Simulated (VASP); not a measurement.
# TaTeSe in VASP: a series of runs

Runs on TaTeSe. Level: PBE+D3(BJ). Tasks: single point.

Program: VASP 6.6.1. These are calculated values, not measurements. Logs are shortened: lines on timing, memory, paths and dates and some standing lists are left out, and cuts for length are marked.

**1. The cell of the first run**

The cell holds a slab with vacuum, 3 atoms: a = 3.644 Å, b = 3.644 Å, c = 32.000 Å, α = 90.00°, β = 90.00°, γ = 120.00°.

**2. Single point, PBE+D3(BJ)**

INCAR

```
PREC = Accurate
ENCUT = 400
EDIFF = 1E-6
ISMEAR = 0
SIGMA = 0.1
LREAL = F
LASPH = T
NELM = 120
ALGO = Normal
ISIF = 2
LWAVE = F
LCHARG = T
LDIPOL = T
IDIPOL = 3
DIPOL = 0.5 0.5 0.500
GGA = PE
IVDW = 12
LELF = T
LVHAR = T
LVACPOTAV = T
NBANDS = 18
GGA_COMPAT = F
NELMDL = -8
```

KPOINTS

```
Automatic mesh
0
Gamma
  15 15 1
```

POSCAR

```
TaTeSe
1.0
    3.6440000000      0.0000000000      0.0000000000
   -1.8220000000      3.1557965714      0.0000000000
    0.0000000000      0.0000000000     32.0000000000
Ta Se Te
1 1 1
Direct
    0.0000000000      0.0000000000      0.5029985269
    0.3333333333      0.6666666667      0.5512154590
    0.6666666667      0.3333333333      0.4456217090
```

Potentials or basis: VASP PAW PBE potentials, release 64 (Ta_pv, Se, Te).

On the command line:

```console
$ cat potpaw_PBE.64/Ta_pv/POTCAR potpaw_PBE.64/Se/POTCAR potpaw_PBE.64/Te/POTCAR > POTCAR
$ mpirun -np 1 vasp_std > vasp.out
```

OUTCAR:

```text
PREC = Accurate
   ENCUT = 400
   EDIFF = 1E-6
   ISMEAR = 0
   LREAL = F
   LASPH = T
   NELM = 120
   ISIF = 2
   GGA = PE
   IVDW = 12
   NELMDL = -8
 IVDW          = 12

 ion  position               nearest neighbor table
   1  0.000  0.000  0.503-   2 2.61   2 2.61   2 2.61   3 2.79   3 2.79   3 2.79
   2  0.333  0.667  0.551-   1 2.61   1 2.61   1 2.61
   3  0.667  0.333  0.446-   1 2.79   1 2.79   1 2.79

  LATTYP: Found a hexagonal cell.
 ALAT       =     3.6440000000
 C/A-ratio  =     8.7815587267

  Lattice vectors:

 A1 = (   3.6440000000,   0.0000000000,   0.0000000000)
 A2 = (  -1.8220000000,   3.1557965714,   0.0000000000)
 A3 = (   0.0000000000,   0.0000000000,  32.0000000000)

Analysis of symmetry for initial positions (statically):
=====================================================================
 Subroutine PRICEL returns:
 Original cell was already a primitive cell.

 Routine SETGRP: Setting up the symmetry group for a
 hexagonal supercell.

 Subroutine GETGRP returns: Found  6 space group operations
 (whereof  6 operations were pure point group operations)
 out of a pool of 24 trial point group operations.

The static configuration has the point symmetry C_3v.

Analysis of symmetry for dynamics (positions and initial velocities):
=====================================================================
 Subroutine PRICEL returns:
 Original cell was already a primitive cell.

 Routine SETGRP: Setting up the symmetry group for a
 hexagonal supercell.

 Subroutine GETGRP returns: Found  6 space group operations
 (whereof  6 operations were pure point group operations)
 out of a pool of 24 trial point group operations.

The dynamic configuration has the point symmetry C_3v.

 Subroutine INISYM returns: Found  6 space group operations
 (whereof  6 operations are pure point group operations),
 and found     1 'primitive' translations

----------------------------------------------------------------------------------------

                                     Primitive cell

  volume of cell :     367.9911

  direct lattice vectors                    reciprocal lattice vectors
     3.644000000  0.000000000  0.000000000     0.274423710  0.158438603  0.000000000
    -1.822000000  3.155796571  0.000000000     0.000000000  0.316877206  0.000000000
     0.000000000  0.000000000 32.000000000     0.000000000  0.000000000  0.031250000

  length of vectors
     3.644000000  3.644000000 32.000000000     0.316877206  0.316877206  0.031250000

  position of ions in fractional coordinates (direct lattice)
     0.000000000  0.000000000  0.502998527
     0.333333333  0.666666667  0.551215459
     0.666666667  0.333333333  0.445621709

  ion indices of the primitive-cell ions
   primitive index   ion index
                 1           1
                 2           2
                 3           3

----------------------------------------------------------------------------------------

 KPOINTS: Automatic mesh

Automatic generation of k-mesh.
 Grid dimensions read from file:
 generate k-points for:   15   15    1

 Generating k-lattice:

  Cartesian coordinates                     Fractional coordinates (reciprocal lattice)
     0.018294914  0.010562574  0.000000000     0.066666667 -0.000000000  0.000000000
     0.000000000  0.021125147  0.000000000     0.000000000  0.066666667  0.000000000
     0.000000000  0.000000000  0.031250000     0.000000000  0.000000000  1.000000000

  Length of vectors
     0.021125147  0.021125147  0.031250000

  Shift w.r.t. Gamma in fractional coordinates (k-lattice)
     0.000000000  0.000000000  0.000000000

 Subroutine IBZKPT returns following result:
 ===========================================

 Found     27 irreducible k-points:

 Following reciprocal coordinates:
            Coordinates               Weight
  0.000000  0.000000  0.000000      1.000000
  0.066667  0.000000  0.000000      6.000000
  0.133333  0.000000  0.000000      6.000000
  0.200000  0.000000  0.000000      6.000000
  0.266667  0.000000  0.000000      6.000000
  0.333333 -0.000000  0.000000      6.000000
[... 16 lines left out ...]
  0.333333  0.200000  0.000000     12.000000
  0.400000  0.200000  0.000000      6.000000
 [... further k-points ...]
   k-points           NKPTS =     27   k-points in BZ     NKDIM =     27   number of bands    NBANDS=     18
   number of dos      NEDOS =    301   number of ions     NIONS =      3
   total plane-waves  NPLWV = 120960
   dimension x,y,z NGX =    24 NGY =   24 NGZ =  210
   dimension x,y,z NGXF=    48 NGYF=   48 NGZF=  420
   ions per type =               1   1   1
   NGX,Y,Z   is equivalent  to a cutoff of  10.95, 10.95, 10.91 a.u.
   NGXF,Y,Z  is equivalent  to a cutoff of  21.90, 21.90, 21.82 a.u.
 SYSTEM =  unknown system
   PREC   = accura    normal or accurate (medium, high low for compatibility)
   ISTART =      0    job   : 0-new  1-cont  2-samecut
   ICHARG =      2    charge: 1-file 2-atom 10-const
   ISPIN  =      1    spin polarized calculation?
   LNONCOLLINEAR =      F non collinear calculations
   LSORBIT =      F    spin-orbit coupling
   LASPH  =      T    aspherical Exc in radial PAW
   ENCUT  =  400.0 eV  29.40 Ry    5.42 a.u.   5.94  5.94 52.18*2*pi/ulx,y,z
   NELM   =    120;   NELMIN=  2; NELMDL= -8     # of ELM steps
   EDIFF  = 0.1E-05   stopping-criterion for ELM
   LREAL  =      F    real-space projection
   EDIFFG = 0.1E-04   stopping-criterion for IOM
   NSW    =      0    number of steps for IOM
   IBRION =     -1    ionic relax: 0-MD 1-quasi-New 2-CG
   NFREE  =      0    steps in history (QN), initial steepest desc. (CG)
   ISIF   =      2    stress and relaxation
   ISYM   =      2    0-nonsym 1-usesym 2-fastsym
   POTIM  = 0.5000    time-step for ionic-motion
   TEBEG  =    0.0;   TEEND  =   0.0 temperature during run
   PSTRESS=    0.0 pullay stress
   NELECT =      23.0000    total number of electrons
   NUPDOWN=      -1.0000    fix difference up-down
   EMIN   =  10.00;   EMAX   =-10.00  energy-range for DOS
   EFERMI =   0.00;   METHOD = LEGACY
   ISMEAR =     0;   SIGMA  =   0.10  broadening in eV -4-tet -1-fermi 0-gaus
   EFERMI_NEDOS =   21; number of points for ismear=-14 and -15
   IALGO  =     38    algorithm
   IMIX   =      4    mixing-type and parameters
     AMIX     =   0.40;   BMIX     =  1.00
     AMIX_MAG =   1.60;   BMIX_MAG =  1.00
  volume/ion in A,a.u.               =     122.66       827.78
  Fermi-wavevector in a.u.,A,eV,Ry     =   0.649688  1.227733  5.742948  0.422095
  Thomas-Fermi vector in A             =   1.718725
   LORBIT       =      0    0 simple, 1 ext, 2 COOP (PROOUT), +10 PAW based schemes
   GGA     = PE    functional components
   LHFCALC =     F    Hartree Fock is set to
   AEXX    =    0.0000 exact exchange contribution
   IVDW    =    12    specifies the selected vdW correction
   LEPSILON=     F    determine dielectric tensor
   LRPA    =     F    only Hartree local field effects (RPA)
 non-spin polarized calculation
 Gauss-broadening in eV      SIGMA  =   0.10
  energy-cutoff  :      400.00
  volume of cell :      367.99
 maximum number of plane-waves:      6748
 NGX is ok and might be reduce to    24
   NGX = 11   NGY = 11   NGZ =105

 number of electron      22.9999996 magnetization

 dipolmoment           0.000000      0.000000      0.025305 electrons x Angstroem

 Free energy of the ion-electron system (eV)
  ---------------------------------------------------
  ext. energy  EPLUGINS =         0.00000000
  ---------------------------------------------------
  free energy    TOTEN  =       -20.04524764 eV

  energy without entropy =      -20.02879009  energy(sigma->0) =      -20.03701887

 E-fermi :  -2.4061     XC(G=0):  -2.4181

 val. band max:       -2.4062614538   @ k =   0.3333   0.1333   0.0000
 cond. band min:      -2.3874259887   @ k =   0.0000   0.0000   0.0000
 fundamental gap:      0.0188354651
 Fermi energy:        -2.4060908283

 k-point     1 :       0.0000    0.0000    0.0000
  band No.  band energies     occupation
      1     -37.7453      2.00000
      2     -37.7453      2.00000
      3     -37.6673      2.00000
      4     -16.4700      2.00000
      5     -14.7333      2.00000
      6      -8.0535      2.00000
[... 10 lines left out ...]
     17       1.5282      0.00000
     18       1.7472      0.00000

 k-point     2 :       0.0667    0.0000    0.0000
  band No.  band energies     occupation
      1     -37.7503      2.00000
      2     -37.7464      2.00000
      3     -37.6663      2.00000
      4     -16.4269      2.00000
      5     -14.7007      2.00000
      6      -7.9867      2.00000
[... 10 lines left out ...]
     17       1.4625      0.00000
     18       1.8936      0.00000

 k-point     3 :       0.1333    0.0000    0.0000
  band No.  band energies     occupation
      1     -37.7643      2.00000
      2     -37.7497      2.00000
      3     -37.6634      2.00000
      4     -16.3043      2.00000
      5     -14.6026      2.00000
      6      -7.7942      2.00000
[... 10 lines left out ...]
     17       1.5131      0.00000
     18       2.1700      0.00000

 k-point     4 :       0.2000    0.0000    0.0000
  band No.  band energies     occupation
      1     -37.7850      2.00000
      2     -37.7545      2.00000
      3     -37.6591      2.00000
      4     -16.1227      2.00000
      5     -14.4384      2.00000
      6      -7.5104      2.00000
[... 375 lines left out ...]
      4     -15.5290      2.00000
      5     -13.6181      2.00000
      6      -7.6039      2.00000
[... 10 lines left out ...]
     17       2.9043      0.00000
     18       3.5994      0.00000

 k-point    23 :       0.3333    0.2000    0.0000
  band No.  band energies     occupation
      1     -37.8432      2.00000
      2     -37.7941      2.00000
      3     -37.6426      2.00000
      4     -15.4353      2.00000
      5     -13.4115      2.00000
      6      -7.9507      2.00000
[... 10 lines left out ...]
     17       2.6966      0.00000
     18       3.5529      0.00000

 k-point    24 :       0.4000    0.2000    0.0000
  band No.  band energies     occupation
      1     -37.8454      2.00000
      2     -37.7967      2.00000
      3     -37.6418      2.00000
      4     -15.4025      2.00000
      5     -13.3301      2.00000
      6      -8.0871      2.00000
[... 10 lines left out ...]
     17       2.7248      0.00000
     18       3.4451      0.00000

 [... further k-points ...]

------------------------ aborting loop because EDIFF is reached ----------------------------------------

 Edisp (eV)   -0.98163

 E8    (eV) :    -0.4859

  FORCE on cell =-STRESS in cart. coord.  units (eV):
  Direction    XX          YY          ZZ          XY          YZ          ZX
  --------------------------------------------------------------------------------------
  -------------------------------------------------------------------------------------
  Total      -1.13093    -1.13093     0.82534    -0.00000    -0.00000     0.00000
  in kB      -4.92390    -4.92390     3.59340    -0.00000    -0.00000     0.00000
  external pressure =       -2.08 kB  Pullay stress =        0.00 kB

 VOLUME and BASIS-vectors are now :
 -----------------------------------------------------------------------------
  energy-cutoff  :      400.00
  volume of cell :      367.99
      direct lattice vectors                 reciprocal lattice vectors
     3.644000000  0.000000000  0.000000000     0.274423710  0.158438603  0.000000000
    -1.822000000  3.155796571  0.000000000     0.000000000  0.316877206  0.000000000
     0.000000000  0.000000000 32.000000000     0.000000000  0.000000000  0.031250000

 POSITION                                       TOTAL-FORCE (eV/Angst)
 -----------------------------------------------------------------------------------
      0.00000      0.00000     16.09595         0.000000     -0.000000      0.196260
     -0.00000      2.10386     17.63889        -0.000000      0.000000      0.144293
      1.82200      1.05193     14.25989         0.000000     -0.000000     -0.340553
 -----------------------------------------------------------------------------------
    total drift:                                0.000000     -0.000000     -0.000138

  FREE ENERGIE OF THE ION-ELECTRON SYSTEM (eV)
  ---------------------------------------------------
  free  energy   TOTEN  =       -21.0268758251 eV

  energy  without entropy=      -21.0104182805  energy(sigma->0) =      -21.01864705

 vacuum level on the upper side and lower side of the slab         2.261         1.863
```

Wall time 7.2 min (1 thread of Intel Xeon 8481C, shared host); peak memory 0.42 GiB.

Results:

- Free energy: -21.0269 eV
- Largest force: 0.341 eV/Å
- Band gap on the k mesh: zero (an odd number of electrons rules out a gap without spin polarisation)
- Dispersion energy per atom: -0.327 eV

Forces on the atoms (eV/Å):
```
Ta   0.000  0.000  0.196
Se   0.000  0.000  0.144
Te   0.000  0.000 -0.341
```

Levels at points of the mesh, in eV from the Fermi level:
```
           k point  band 9  band 10  band 11  band 12  band 13  band 14
(0.00, 0.00, 0.00)   -2.34     0.02     0.02     0.24     0.30     0.30
```

Caveat: spin-orbit coupling is left out, which moves the levels of the heavy elements; an odd number of electrons without spin polarisation forces a metal; a magnetic or distorted state may lie lower.

**3. Single point, PBE+D3(BJ)**

This run uses another cell than the first one.

INCAR

```
SYSTEM = TaTeSe
PREC     = Accurate       ! precision mode
ENCUT    = 400            ! plane-wave cutoff, eV
EDIFF    = 1E-6           ! SCF threshold, eV
ISMEAR   = 0              ! smearing method
SIGMA    = 0.1            ! smearing width, eV
LREAL    = .FALSE.        ! projectors in reciprocal space
LASPH    = .TRUE.         ! aspherical terms in the spheres
NELM     = 120            ! most SCF steps
ALGO     = Normal         ! electronic algorithm
ISIF     = 2              ! what is computed and relaxed
LWAVE    = .FALSE.        ! write WAVECAR
LCHARG   = .FALSE.        ! write CHGCAR
LDIPOL   = .TRUE.       
IDIPOL   = 3            
DIPOL    = 0.5 0.5 0.500
GGA      = PE             ! functional
IVDW     = 12             ! dispersion correction
NBANDS   = 18             ! bands
GGA_COMPAT= .FALSE.      
NELMDL   = -8
```

KPOINTS

```
Automatic mesh
0
G
  15 15 1
  0 0 0
```

POSCAR

```
TaTeSe
1.0
    3.4550000000      0.0000000000      0.0000000000
   -1.7275000000      2.9921177701      0.0000000000
    0.0000000000      0.0000000000     32.0000000000
Ta Se Te
1 1 1
Direct
    0.0000000000      0.0000000000      0.5031625319
    0.3333333333      0.6666666667      0.5531060840
    0.6666666667      0.3333333333      0.4437310840
```

Potentials or basis: VASP PAW PBE potentials, release 64 (Ta_pv, Se, Te).

On the command line:

```console
$ cat potpaw_PBE.64/Ta_pv/POTCAR potpaw_PBE.64/Se/POTCAR potpaw_PBE.64/Te/POTCAR > POTCAR
$ mpirun -np 1 vasp_std > vasp.out
```

Run time: 3.3 min. Hardware: 1 thread of Intel Xeon 8481C, shared host; peak memory 0.44 GiB.

Results (log left out):

- Free energy: -21.0015 eV
- Largest force: 0.730 eV/Å
- Band gap on the k mesh: zero (an odd number of electrons rules out a gap without spin polarisation)
- Dispersion energy per atom: -0.360 eV

Forces on the atoms (eV/Å):
```
Ta   0.000  0.000 -0.138
Se   0.000  0.000  0.730
Te   0.000  0.000 -0.591
```

Levels at points of the mesh, in eV from the Fermi level:
```
           k point  band 9  band 10  band 11  band 12  band 13  band 14
(0.00, 0.00, 0.00)   -2.71    -0.08     0.30     0.30     1.00     1.00
```

Caveat: spin-orbit coupling is left out, which moves the levels of the heavy elements; an odd number of electrons without spin polarisation forces a metal; a magnetic or distorted state may lie lower.

**4. Single point, PBE+D3(BJ)**

This run uses another cell than the first one.

INCAR

```
SYSTEM = TaTeSe
PREC = Accurate
ENCUT = 400
EDIFF = 1E-6
ISMEAR = 0
SIGMA = 0.1
LREAL = .False.
LASPH = .True.
NELM = 120
ALGO = Normal
ISIF = 2
LWAVE = .False.
LCHARG = .False.
LDIPOL = .True.
IDIPOL = 3
DIPOL = 0.5 0.5 0.500
GGA = PE
IVDW = 12
NBANDS = 18
GGA_COMPAT = .False.
NELMDL = -8
```

KPOINTS

```
regular mesh
0
Gamma
  15 15 1
  0 0 0
```

POSCAR

```
TaTeSe
1.0
    3.5960000000      0.0000000000      0.0000000000
   -1.7980000000      3.1142273520      0.0000000000
    0.0000000000      0.0000000000     32.0000000000
Ta Se Te
1 1 1
Direct
    0.0000000000      0.0000000000      0.5029158467
    0.3333333333      0.6666666667      0.5502623340
    0.6666666667      0.3333333333      0.4465748340
```

On the command line:

```console
$ cat potpaw_PBE.64/Ta_pv/POTCAR potpaw_PBE.64/Se/POTCAR potpaw_PBE.64/Te/POTCAR > POTCAR
$ mpirun -np 1 vasp_std > vasp.out
```

Wall time 2 min (1 thread of Intel Xeon 8481C, shared host); peak memory 0.42 GiB.

The run converged. Its results:

* Free energy: -20.9950 eV
* Largest force: 1.081 eV/Å
* Band gap on the k mesh: zero (an odd number of electrons rules out a gap without spin polarisation)
* Dispersion energy per atom: -0.338 eV

Forces in eV/Å, atoms in the order of the input:
```
Ta   0.000  0.000  0.271
Se   0.000  0.000  0.809
Te   0.000  0.000 -1.081
```

Levels at points of the mesh, in eV from the Fermi level:
| k point | band 8 | band 9 | band 10 | band 11 | band 12 | band 13 | band 14 | band 15 |
| --- | --- | --- | --- | --- | --- | --- | --- | --- |
| (0.00, 0.00, 0.00) | -3.26 | -2.39 | 0.00 | 0.00 | 0.25 | 0.38 | 0.38 | 3.49 |

Caveat: spin-orbit coupling is left out, which moves the levels of the heavy elements; an odd number of electrons without spin polarisation forces a metal; a magnetic or distorted state may lie lower.

(Continued in part 2 of 2.)

The gap in the log of VASP goes by the Fermi energy; the results here count the filled bands.